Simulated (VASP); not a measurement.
Wanted: the native input for a VASP 6.6.1 run.

| Property | Result |
| --- | --- |
| Task | electric field gradients |
| Functional | PBEsol |
| Potentials or basis | VASP PAW PBE potentials, release 64 (Mn_pv, O) |
| Cutoff | 520 eV |
| k mesh | 14 × 14 × 8 |
| Occupations | fermi-dirac, width 0.05 eV |
| Spin | collinear spin, ferromagnetic start |
| Starting moments | [4.0, 4.0, 0.0, 0.0] μB |
| Dipole correction | no |
| Further INCAR settings | ALGO = Normal; EDIFF = 1e-08; NBANDS = 31 |

The structure of MnO lies in POSCAR:

```
MnO
1.0
    3.3717009293      0.0000000000      0.0000000000
   -1.6858504646      2.9199786587      0.0000000000
    0.0000000000      0.0000000000      5.3855000000
Mn O
2 2
Direct
    0.3333333333      0.6666666667      0.0109600000
    0.6666666667      0.3333333333      0.5109600000
    0.3333333333      0.6666666667      0.3754700000
    0.6666666667      0.3333333333      0.8754700000
```

These files were run (other wordings do the same):

INCAR

```
SYSTEM = MnO
PREC = Accurate
ENCUT = 520
EDIFF = 1E-8
ISMEAR = -1
SIGMA = 0.05
LREAL = .False.
LASPH = .True.
NELM = 150
ALGO = Normal
ISIF = 2
LWAVE = .False.
LCHARG = .False.
ISPIN = 2
MAGMOM = 4 4 0 0
LORBIT = 11
LMAXMIX = 4
GGA = PS
LEFG = .True.
NBANDS = 31
```

KPOINTS

```
Automatic mesh
0
Gamma
  14 14 8
  0 0 0
```

Potentials or basis: VASP PAW PBE potentials, release 64 (Mn_pv, O).

Launch:

```sh
$ cat potpaw_PBE.64/Mn_pv/POTCAR potpaw_PBE.64/O/POTCAR > POTCAR
$ mpirun -np 1 vasp_std > vasp.out
```

Results of the run:

```
Pressure                                              : 1.2 GPa
Largest force                                         : 0.612 eV/Å
Band gap on the k mesh                                : zero (filled and empty bands overlap)
Net moment                                            : 9.99 μB per cell
Site moments                                          : Mn +4.40; O +0.20 μB
Largest electric field gradient by atom               : Mn -25.7; O +1.0 V/Å²
Valence electrons inside the program's atomic spheres : Mn 11.43; O 4.99
```

Caveat: the stress differs along the axes, from -1 to 6 GPa; without QUAD_EFG the Cq values of the log hold for a quadrupole moment of 1 mb, not for the nuclei; the PAW data sets were made with another functional, which shifts forces and pressure a little; semilocal functionals often make such compounds metallic where correlation or magnetic order opens a gap, which also shifts bond lengths; the run started ferromagnetic, and an antiferromagnetic order may lie lower in energy.

It took 11 min on 1 thread of Intel(R) Xeon(R) Platinum 8259CL CPU @ 2.50GHz (Skylake/Cascade Lake), on a shared host, peak memory 0.39 GiB.
